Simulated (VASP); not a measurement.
NdHf: single point with PBE

NdHf:

```
Nd Hf
1.0
     3.17436    0.00000    0.00000
    -1.58718    2.74908    0.00000
     0.00000    0.00000    6.32175
Nd Hf
1 1
Cartesian
  0.0000 0.0000 5.2348
  0.0000 0.0000 2.0736
```

```json
{
  "Program": "VASP 6.6.1",
  "Task": "single point",
  "Functional": "PBE",
  "Potentials or basis": "VASP PAW PBE potentials, release 64 (Nd, Hf_pv)",
  "Cutoff": "520 eV",
  "k mesh": "7 × 7 × 4",
  "Occupations": "gaussian, width 0.2 eV",
  "Spin": "no spin polarisation"
}
```

```json
{
 "Pressure": "-8.1 GPa",
 "Band gap on the k mesh": "zero (band 12 reaches 4.68 eV, above the bottom of band 13 at 4.53 eV)"
}
```

Stress tensor (GPa, compression positive):
```
-9.23  0.00  0.00
 0.00 -9.23  0.00
 0.00  0.00 -5.93
```

Levels at points of the mesh, in eV from the Fermi level:
```
           k point  band 8  band 9  band 10  band 11  band 12  band 13  band 14  band 15  band 16  band 17
(0.00, 0.00, 0.00)   -5.59   -1.50    -1.02    -0.34    -0.06     0.15     0.15     0.42     0.42     0.73
(0.00, 0.00, 0.50)   -5.03   -2.29    -0.34    -0.25    -0.21     0.15     0.15     0.39     0.39     0.54
```

Run time: 84 s on 1 thread of AMD EPYC 7R13 Processor (Zen 3), with other jobs on the host, peak memory 0.17 GiB.

Caveat: spin-orbit coupling is left out, which moves the levels of the heavy elements; without U or exact exchange the f levels are misplaced, which can close gaps and shift moments and volumes. Spin polarisation is off, so any magnetic state and its effect on volume and gap are missing.
